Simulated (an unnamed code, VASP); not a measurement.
**InP in VASP and in the unnamed code**

```
In P
1.0
     0.00809    3.07039    2.94322
     2.90596    0.08679    2.86451
     2.93066    3.01638    0.06210
In P
1 1
Direct
  0.99298 0.03457 0.99942
  0.21634 0.27403 0.28300
```

Alike in both runs: task single point; functional LDA; k mesh 4 × 4 × 4; no spin polarisation.

|  | VASP | unnamed code |
| --- | --- | --- |
| version | VASP 6.6.1 | unnamed code |
| potentials or method | VASP PAW LDA potentials, release 64 (In_d, P), cutoff 520 eV | plane waves, PAW |
| occupations | gaussian, width 0.01 eV | fixed |
| valence electrons in the cell | 18 | 18 |

|  | VASP | unnamed code | unnamed code less VASP |
| --- | --- | --- | --- |
| pressure (GPa) | 0.0 | 0.0 | -0.01 |
| traceless stress, the component that is largest in VASP (GPa) | -4.86 | -4.86 | +0.004 |
| rms of the force components (eV/Å) | 0.750 | 0.754 | +0.0040 |

LDA's correlation is that of Perdew and Zunger in VASP and of Perdew and Wang (1992) in the unnamed code. Atom by atom the forces differ by 0.004 eV/Å (rms over components). The unnamed code's warnings: stress scf threshold loose.

The k mesh is coarse, so the values compare programs but aren't converged.
